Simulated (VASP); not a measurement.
CoO, 2 atoms in the cell. It takes space group R-3m (No. 166, trigonal). The conventional cell has a = 3.011 Å, b = 3.011 Å, c = 7.320 Å, α = 90.00°, β = 90.00°, γ = 120.00°. Within 2.8 Å of Co (site symmetry -3m) lie 6 O at 2.12 Å. Within 2.8 Å of O (site symmetry -3m) lie 6 Co at 2.12 Å. 

- Program: VASP 6.6.1
- Task: single point
- Functional: PBEsol
- Potentials or basis: VASP PAW PBE potentials, release 64 (Co, O)
- Cutoff: 520 eV
- k mesh: 24 × 24 × 24
- Occupations: gaussian, width 0.1 eV
- Spin: collinear spin, ferromagnetic start
- Starting moments: [2.75, 0.38] μB
- Dipole correction: no
- Further INCAR settings: ALGO = Normal; EDIFF = 1e-07; NBANDS = 18

Potentials or basis: VASP PAW PBE potentials, release 64 (Co, O).

Run with:

```sh
$ cat potpaw_PBE.64/Co/POTCAR potpaw_PBE.64/O/POTCAR > POTCAR
$ mpirun -np 2 vasp_std > vasp.out
```

Hardware: 2 MPI ranks on Intel(R) Xeon(R) 6975P-C (Granite Rapids), on a shared host.

Q: Estimate the wall time of this run.

A: Run time: 3.1 min on 2 MPI ranks on Intel(R) Xeon(R) 6975P-C (Granite Rapids), on a shared host, peak memory 0.71 GiB a rank. Counts: scf iterations 18, k points 1313.
